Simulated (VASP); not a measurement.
# Be3B2 (C2/m) in VASP: a series of runs

The runs below take Be3B2 through single point, relaxation of cell and atoms, with PBE.

All numbers are computed with VASP 6.6.1; they aren't measurements. Logs are shortened: lines on timing, memory, paths and dates and some standing lists are left out, and cuts for length are marked.

## 1. The cell of the first run

Symmetry: C2/m, No. 12, monoclinic system. The conventional cell has a = 6.454 Å, b = 3.728 Å, c = 3.323 Å, α = 90.00°, β = 105.74°, γ = 90.00°. Within 2.6 Å of Be (site symmetry 2/m) lie 4 B at 1.91 Å and 8 Be at 2.29 to 2.55 Å. Within 2.6 Å of Be (site symmetry m) lie 4 B at 1.95 to 2.00 Å and 6 Be at 2.28 to 2.55 Å. B (site symmetry 2) has 2 B at 1.82 to 1.90 Å and 6 Be at 1.91 to 2.00 Å within 2.4 Å.

The cell was generated, and may not be a known phase.

## 2. Single point, PBE

The input, INCAR:

```
SYSTEM = Be3B2
ALGO     = Normal         ! electronic algorithm
EDIFF    = 1E-6           ! SCF threshold, eV
ENCUT    = 600            ! plane-wave cutoff, eV
GGA      = PE             ! functional
GGA_COMPAT= .FALSE.      
ISIF     = 2              ! what is computed and relaxed
ISMEAR   = 0              ! smearing method
LASPH    = .TRUE.         ! aspherical terms in the spheres
LCHARG   = .FALSE.        ! write CHGCAR
LREAL    = .FALSE.        ! projectors in reciprocal space
LWAVE    = .FALSE.        ! write WAVECAR
NBANDS   = 14             ! bands
NELM     = 120            ! most SCF steps
PREC     = Accurate       ! precision mode
SIGMA    = 0.1            ! smearing width, eV
```

The input, KPOINTS:

```
k-points
0
G
  6 6 6
  0 0 0
```

The input, POSCAR:

```
Be3B2
1.0
    3.2270532045     -1.8641763861     -0.0352596173
    3.2270532045      1.8641763861     -0.0352596173
   -0.8664089125      0.0000000000      3.2078728435
Be B
3 2
Direct
    0.5000000000      0.5000000000      0.5000000000
    0.2182943847      0.2182943847      0.7944071726
    0.7817056153      0.7817056153      0.2055928274
    0.7553639987      0.2446360013      0.0000000000
    0.2446360013      0.7553639987      0.0000000000
```

Potentials or basis: VASP PAW PBE potentials, release 64 (Be, B).

Launch:

```bash
cat potpaw_PBE.64/Be/POTCAR potpaw_PBE.64/B/POTCAR > POTCAR
mpirun -np 1 vasp_std > vasp.out
```

OUTCAR:

```text
SYSTEM = Be3B2
   EDIFF = 1E-6
   ENCUT = 600
   GGA = PE
   ISIF = 2
   ISMEAR = 0
   LASPH = .TRUE.
   LREAL = .FALSE.
   NELM = 120
   PREC = Accurate

 ion  position               nearest neighbor table
   1  0.500  0.500  0.500-   4 1.91   5 1.91   4 1.91   5 1.91   2 2.29   3 2.29   2 2.38   2 2.38
                             3 2.38   3 2.38
   2  0.218  0.218  0.794-   4 1.95   5 1.95   4 2.00   5 2.00   3 2.28   3 2.28   1 2.29   1 2.38
                             1 2.38
   3  0.782  0.782  0.206-   4 1.95   5 1.95   4 2.00   5 2.00   2 2.28   2 2.28   1 2.29   1 2.38
                             1 2.38
   4  0.755  0.245  0.000-   5 1.82   5 1.90   1 1.91   1 1.91   3 1.95   2 1.95   3 2.00   2 2.00

   5  0.245  0.755  0.000-   4 1.82   4 1.90   1 1.91   1 1.91   2 1.95   3 1.95   3 2.00   2 2.00

  LATTYP: Found a base centered monoclinic cell.
 ALAT       =     6.4544916532
 B/A-ratio  =     0.5776369345
 C/A-ratio  =     0.5148069195
 COS(beta)  =    -0.2712774026

  Lattice vectors:

 A1 = (   3.2270532045,  -1.8641763861,  -0.0352596173)
 A2 = (   3.2270532045,   1.8641763861,  -0.0352596173)
 A3 = (  -0.8664089125,   0.0000000000,   3.2078728435)

Analysis of symmetry for initial positions (statically):
=====================================================================
 Subroutine PRICEL returns:
 Original cell was already a primitive cell.

 Routine SETGRP: Setting up the symmetry group for a
 base centered monoclinic supercell.

 Subroutine GETGRP returns: Found  4 space group operations
 (whereof  4 operations were pure point group operations)
 out of a pool of  4 trial point group operations.

The static configuration has the point symmetry C_2h.

Analysis of symmetry for dynamics (positions and initial velocities):
=====================================================================
 Subroutine PRICEL returns:
 Original cell was already a primitive cell.

 Routine SETGRP: Setting up the symmetry group for a
 base centered monoclinic supercell.

 Subroutine GETGRP returns: Found  4 space group operations
 (whereof  4 operations were pure point group operations)
 out of a pool of  4 trial point group operations.

The dynamic configuration has the point symmetry C_2h.

 Subroutine INISYM returns: Found  4 space group operations
 (whereof  4 operations are pure point group operations),
 and found     1 'primitive' translations

----------------------------------------------------------------------------------------

                                     Primitive cell

  volume of cell :      38.4819

  direct lattice vectors                    reciprocal lattice vectors
     3.227053205 -1.864176386 -0.035259617     0.155398707 -0.268214963  0.041971372
     3.227053205  1.864176386 -0.035259617     0.155398707  0.268214963  0.041971372
    -0.866408912  0.000000000  3.207872844     0.003416157  0.000000000  0.312655719

  length of vectors
     3.726965149  3.726965149  3.322816965     0.312809240  0.312809240  0.312674381

  position of ions in fractional coordinates (direct lattice)
     0.500000000  0.500000000  0.500000000
     0.218294385  0.218294385  0.794407173
     0.781705615  0.781705615  0.205592827
     0.755363999  0.244636001  0.000000000
     0.244636001  0.755363999  0.000000000

  ion indices of the primitive-cell ions
   primitive index   ion index
                 1           1
                 2           2
                 3           3
                 4           4
                 5           5

----------------------------------------------------------------------------------------

 KPOINTS: k-points

Automatic generation of k-mesh.
 Grid dimensions read from file:
 generate k-points for:    6    6    6

 Generating k-lattice:

  Cartesian coordinates                     Fractional coordinates (reciprocal lattice)
     0.025899784 -0.044702494  0.006995229     0.166666667 -0.000000000  0.000000000
     0.025899784  0.044702494  0.006995229    -0.000000000  0.166666667  0.000000000
     0.000569360  0.000000000  0.052109286     0.000000000  0.000000000  0.166666667

  Length of vectors
     0.052134873  0.052134873  0.052112397

  Shift w.r.t. Gamma in fractional coordinates (k-lattice)
     0.000000000  0.000000000  0.000000000

 Subroutine IBZKPT returns following result:
 ===========================================

 Found     68 irreducible k-points:

 Following reciprocal coordinates:
            Coordinates               Weight
  0.000000  0.000000  0.000000      1.000000
  0.166667 -0.000000  0.000000      4.000000
  0.333333 -0.000000  0.000000      4.000000
  0.500000  0.000000  0.000000      2.000000
  0.166667  0.166667  0.000000      2.000000
  0.333333  0.166667  0.000000      4.000000
[... 16 lines left out ...]
 -0.333333  0.166667  0.166667      4.000000
 -0.166667  0.166667  0.166667      4.000000
 [... further k-points ...]
   k-points           NKPTS =     68   k-points in BZ     NKDIM =     68   number of bands    NBANDS=     14
   number of dos      NEDOS =    301   number of ions     NIONS =      5
   total plane-waves  NPLWV =  25200
   dimension x,y,z NGX =    30 NGY =   30 NGZ =   28
   dimension x,y,z NGXF=    60 NGYF=   60 NGZF=   56
   ions per type =               3   2
   NGX,Y,Z   is equivalent  to a cutoff of  13.38, 13.38, 14.01 a.u.
   NGXF,Y,Z  is equivalent  to a cutoff of  26.76, 26.76, 28.02 a.u.
 SYSTEM =  Be3B2
   PREC   = accura    normal or accurate (medium, high low for compatibility)
   ISTART =      0    job   : 0-new  1-cont  2-samecut
   ICHARG =      2    charge: 1-file 2-atom 10-const
   ISPIN  =      1    spin polarized calculation?
   LNONCOLLINEAR =      F non collinear calculations
   LSORBIT =      F    spin-orbit coupling
   LASPH  =      T    aspherical Exc in radial PAW
   ENCUT  =  600.0 eV  44.10 Ry    6.64 a.u.   7.44  7.44  6.64*2*pi/ulx,y,z
   NELM   =    120;   NELMIN=  2; NELMDL= -5     # of ELM steps
   EDIFF  = 0.1E-05   stopping-criterion for ELM
   LREAL  =      F    real-space projection
   EDIFFG = 0.1E-04   stopping-criterion for IOM
   NSW    =      0    number of steps for IOM
   IBRION =     -1    ionic relax: 0-MD 1-quasi-New 2-CG
   NFREE  =      0    steps in history (QN), initial steepest desc. (CG)
   ISIF   =      2    stress and relaxation
   ISYM   =      2    0-nonsym 1-usesym 2-fastsym
   POTIM  = 0.5000    time-step for ionic-motion
   TEBEG  =    0.0;   TEEND  =   0.0 temperature during run
   PSTRESS=    0.0 pullay stress
   NELECT =      12.0000    total number of electrons
   NUPDOWN=      -1.0000    fix difference up-down
   EMIN   =  10.00;   EMAX   =-10.00  energy-range for DOS
   EFERMI =   0.00;   METHOD = LEGACY
   ISMEAR =     0;   SIGMA  =   0.10  broadening in eV -4-tet -1-fermi 0-gaus
   EFERMI_NEDOS =   21; number of points for ismear=-14 and -15
   IALGO  =     38    algorithm
   IMIX   =      4    mixing-type and parameters
     AMIX     =   0.40;   BMIX     =  1.00
     AMIX_MAG =   1.60;   BMIX_MAG =  1.00
  volume/ion in A,a.u.               =       7.70        51.94
  Fermi-wavevector in a.u.,A,eV,Ry     =   1.110153  2.097886 16.768372  1.232441
  Thomas-Fermi vector in A             =   2.246702
   LORBIT       =      0    0 simple, 1 ext, 2 COOP (PROOUT), +10 PAW based schemes
   GGA     = PE    functional components
   LHFCALC =     F    Hartree Fock is set to
   AEXX    =    0.0000 exact exchange contribution
   IVDW    =     0    specifies the selected vdW correction
   LEPSILON=     F    determine dielectric tensor
   LRPA    =     F    only Hartree local field effects (RPA)
 non-spin polarized calculation
 Gauss-broadening in eV      SIGMA  =   0.10
  energy-cutoff  :      600.00
  volume of cell :       38.48
 maximum number of plane-waves:      1308
 NGX is ok and might be reduce to    30

 number of electron      12.0000000 magnetization

 Free energy of the ion-electron system (eV)
  ---------------------------------------------------
  ext. energy  EPLUGINS =         0.00000000
  ---------------------------------------------------
  free energy    TOTEN  =       -23.54983615 eV

  energy without entropy =      -23.54444374  energy(sigma->0) =      -23.54713994

 E-fermi :   7.0196     XC(G=0): -10.9805

 val. band max:        7.0151962567   @ k =   0.3333   0.1667   0.3333
 cond. band min:       7.0587834979   @ k =  -0.3333   0.5000   0.1667
 fundamental gap:      0.0435872411
 Fermi energy:         7.0195615817

 k-point     1 :       0.0000    0.0000    0.0000
  band No.  band energies     occupation
      1      -6.7779      2.00000
      2       1.0987      2.00000
      3       2.6412      2.00000
      4       3.1919      2.00000
      5       4.2299      2.00000
      6       4.8508      2.00000
      7       6.8341      1.99127
      8       9.6489      0.00000
      9       9.7035      0.00000
     10      11.3023      0.00000
     11      13.9939      0.00000
     12      14.0663      0.00000
     13      15.0937      0.00000
     14      15.1621      0.00000

 k-point     2 :       0.1667   -0.0000    0.0000
  band No.  band energies     occupation
      1      -6.4863      2.00000
      2      -0.1180      2.00000
      3       2.3717      2.00000
      4       3.3032      2.00000
      5       3.4717      2.00000
      6       6.2229      2.00000
      7       7.2770      0.00027
      8       9.5405      0.00000
      9      10.4199      0.00000
     10      11.0626      0.00000
     11      13.5190      0.00000
     12      14.9646      0.00000
     13      15.3785      0.00000
     14      15.9588      0.00000

 k-point     3 :       0.3333   -0.0000    0.0000
  band No.  band energies     occupation
      1      -5.6203      2.00000
      2      -2.2316      2.00000
      3       1.8351      2.00000
      4       2.9433      2.00000
      5       3.7555      2.00000
      6       7.4114      0.00000
      7       7.6943      0.00000
      8       8.9891      0.00000
      9      11.7339      0.00000
     10      12.0841      0.00000
     11      13.3394      0.00000
     12      14.7369      0.00000
     13      16.2954      0.00000
     14      17.1204      0.00000
[... 324 lines left out ...]
 k-point    23 :      -0.3333    0.1667    0.1667
  band No.  band energies     occupation
      1      -4.5870      2.00000
      2      -2.9475      2.00000
      3       0.1367      2.00000
      4       3.0942      2.00000
      5       4.1147      2.00000
      6       5.3728      2.00000
      7       9.2125      0.00000
      8      10.3857      0.00000
      9      11.5479      0.00000
     10      11.8809      0.00000
     11      13.5161      0.00000
     12      15.0383      0.00000
     13      16.2324      0.00000
     14      18.8216      0.00000

 k-point    24 :      -0.1667    0.1667    0.1667
  band No.  band energies     occupation
      1      -5.6514      2.00000
      2      -1.5570      2.00000
      3       1.4693      2.00000
      4       2.5252      2.00000
      5       3.7499      2.00000
      6       5.6520      2.00000
      7       9.5934      0.00000
      8       9.8499      0.00000
      9       9.9572      0.00000
     10      12.4080      0.00000
     11      13.0301      0.00000
     12      15.3322      0.00000
     13      15.7174      0.00000
     14      16.7992      0.00000

 [... further k-points ...]

------------------------ aborting loop because EDIFF is reached ----------------------------------------

  FORCE on cell =-STRESS in cart. coord.  units (eV):
  Direction    XX          YY          ZZ          XY          YZ          ZX
  --------------------------------------------------------------------------------------
  -------------------------------------------------------------------------------------
  Total        0.0309586      0.0452006      0.0483736      0.0000000      0.0000000     -0.0278337
  in kB        1.2889470      1.8819052      2.0140135      0.0000000      0.0000000     -1.1588455
  external PRESSURE =       1.7282886 kB  Pullay stress =       0.0000000 kB

 VOLUME and BASIS-vectors are now :
 -----------------------------------------------------------------------------
  energy-cutoff  :      600.00
  volume of cell :       38.48
      direct lattice vectors                 reciprocal lattice vectors
     3.227053205 -1.864176386 -0.035259617     0.155398707 -0.268214963  0.041971372
     3.227053205  1.864176386 -0.035259617     0.155398707  0.268214963  0.041971372
    -0.866408912  0.000000000  3.207872844     0.003416157  0.000000000  0.312655719

 POSITION                                       TOTAL-FORCE (eV/Angst)
 -----------------------------------------------------------------------------------
      2.79385      0.00000      1.56868        -0.000000      0.000000      0.000000
      0.72061      0.00000      2.53296         0.026857      0.000000     -0.012453
      4.86708      0.00000      0.60439        -0.026857      0.000000      0.012453
      3.22705     -0.95209     -0.03526        -0.000000     -0.030555     -0.000000
      3.22705      0.95209     -0.03526        -0.000000      0.030555     -0.000000
 -----------------------------------------------------------------------------------
    total drift:                               -0.000000     -0.000000      0.000000

  FREE ENERGIE OF THE ION-ELECTRON SYSTEM (eV)
  ---------------------------------------------------
  free  energy   TOTEN  =       -23.5498361470 eV

  energy  without entropy=      -23.5444437363  energy(sigma->0) =      -23.54713994
```

It took 34 s on 1 thread of AMD EPYC 7R13, shared host; peak memory 0.18 GiB.

What came out:

| Item | Value |
| --- | --- |
| Free energy | -23.5498 eV |
| Pressure | 0.2 GPa |
| Largest force | 0.031 eV/Å |
| Band gap on the k mesh | zero (bands 6 and 7 overlap by 4.85 eV) |

Forces in eV/Å, atoms in the order of the input:
```
Be   0.000  0.000  0.000
Be   0.027  0.000 -0.012
Be  -0.027  0.000  0.012
B    0.000 -0.031  0.000
B    0.000  0.031  0.000
```

Levels at points of the mesh, in eV from the Fermi level:
| k point | band 3 | band 4 | band 5 | band 6 | band 7 | band 8 | band 9 | band 10 |
| --- | --- | --- | --- | --- | --- | --- | --- | --- |
| (0.00, 0.00, 0.00) | -4.38 | -3.83 | -2.79 | -2.17 | -0.19 | 2.63 | 2.68 | 4.28 |
| (0.50, 0.00, 0.00) | -5.42 | -4.25 | -2.86 | -0.49 | 1.29 | 3.42 | 4.65 | 5.29 |
| (0.50, 0.50, 0.00) | -6.24 | -5.54 | -4.63 | 1.75 | 3.00 | 3.69 | 4.48 | 7.48 |
| (0.00, 0.00, 0.50) | -5.82 | -4.18 | -2.68 | 0.51 | 0.85 | 0.88 | 4.25 | 5.02 |
| (0.50, 0.00, 0.50) | -6.40 | -5.72 | -4.74 | -3.79 | 1.92 | 2.68 | 5.60 | 5.99 |
| (0.50, 0.50, 0.50) | -6.00 | -5.92 | -3.67 | -2.88 | -2.35 | 3.03 | 4.28 | 8.18 |

## 3. Relaxation of cell and atoms, PBE

This run uses another cell than the first one, of 7.78 Å³/atom.

The input, INCAR:

```
  ALGO = Normal
  EDIFF = 1E-7
  EDIFFG = -0.04
  ENCUT = 600
  GGA = PE
  GGA_COMPAT = False
  IBRION = 2
  ISIF = 3
  ISMEAR = 0
  LASPH = True
  LCHARG = False
  LREAL = False
  LWAVE = False
  NELM = 120
  NELMIN = 4
  NSW = 90
  PREC = Accurate
  SIGMA = 0.1
```

The input, KPOINTS:

```
k-points
0
Gamma
  6 6 6
```

The input, POSCAR:

```
Be3B2
1.0
    3.2419169579     -1.8623799511      0.0000000000
    3.2419169579      1.8623799511      0.0000000000
   -0.8352029308      0.0000000000      3.2212899679
Be B
3 2
Direct
    0.5000000000      0.5000000000      0.5000000000
    0.2223066900      0.2223066900      0.8044965366
    0.7776933100      0.7776933100      0.1955034634
    0.7551738306      0.2448261694      0.0000000000
    0.2448261694      0.7551738306      0.0000000000
```

Potentials or basis: VASP PAW PBE potentials, release 64 (Be, B).

Launch:

```bash
cat potpaw_PBE.64/Be/POTCAR potpaw_PBE.64/B/POTCAR > POTCAR
mpirun -np 1 vasp_std > vasp.out
```

Wall time 2 min (1 thread of AMD EPYC 7R13, shared host); peak memory 0.18 GiB.

It converged, with:

* Free energy: -23.5499 eV
* Relaxed volume: 7.72 Å³/atom
* Relaxed cell: a = 3.730 Å, b = 3.730 Å, c = 3.325 Å, α = 103.52°, β = 103.52°, γ = 60.03°
* Space group after relaxing (to 0.1 Å): C2/m (No. 12)
* Energy gained by relaxing: 1.3 meV/atom
* Ionic steps: 8
* Pressure after relaxing: 0.0 GPa
* Largest force after relaxing: 0.031 eV/Å
* Band gap on the k mesh: zero (bands 6 and 7 overlap by 4.81 eV)

Forces on the atoms (eV/Å):
```
Be   0.000  0.000  0.000
Be   0.020  0.000 -0.023
Be  -0.020  0.000  0.023
B    0.000 -0.017  0.000
B    0.000  0.017  0.000
```

Stress tensor (GPa, compression positive):
```
-0.14  0.00 -0.12
 0.00 -0.12  0.00
-0.12  0.00  0.12
```

Step by step:
| step | energy change (eV) | largest force (eV/Å) | pressure (GPa) | volume (Å³) |
| --- | --- | --- | --- | --- |
| 1 | 0.0000 | 0.0570 | 0.01 | 38.90 |
| 2 | -0.0025 | 0.0659 | -0.17 | 38.90 |
| 3 | -0.0030 | 0.0705 | -0.30 | 38.90 |
| 4 | -0.0043 | 0.0607 | -0.17 | 38.81 |
| 5 | -0.0049 | 0.0569 | 0.01 | 38.70 |
| 6 | -0.0058 | 0.0458 | -0.03 | 38.65 |
| 7 | -0.0058 | 0.0541 | -0.05 | 38.63 |
| 8 | -0.0064 | 0.0307 | -0.05 | 38.58 |

Final structure:
```
Be B
1.0
     3.22945   -1.86579   -0.03298
     3.22945    1.86579   -0.03298
    -0.86512    0.00000    3.21019
Be B
3 2
Cartesian
  2.7969 0.0000 1.5721
  0.7245 0.0000 2.5413
  4.8693 0.0000 0.6029
  3.2295 -0.9537 -0.0330
  3.2295 0.9537 -0.0330
```

Levels at points of the mesh, in eV from the Fermi level:
| k point | band 4 | band 5 | band 6 | band 7 | band 8 | band 9 |
| --- | --- | --- | --- | --- | --- | --- |
| (0.00, 0.00, 0.00) | -3.81 | -2.79 | -2.16 | -0.16 | 2.63 | 2.69 |
| (0.50, 0.00, 0.00) | -4.25 | -2.84 | -0.47 | 1.31 | 3.42 | 4.65 |
| (0.50, 0.50, 0.00) | -5.53 | -4.60 | 1.76 | 3.00 | 3.70 | 4.47 |
| (0.00, 0.00, 0.50) | -4.17 | -2.67 | 0.51 | 0.86 | 0.87 | 4.26 |
| (0.50, 0.00, 0.50) | -5.69 | -4.72 | -3.78 | 1.92 | 2.68 | 5.58 |
| (0.50, 0.50, 0.50) | -5.90 | -3.67 | -2.90 | -2.31 | 3.03 | 4.28 |

The gap in the log of VASP goes by the Fermi energy; the results here count the filled bands.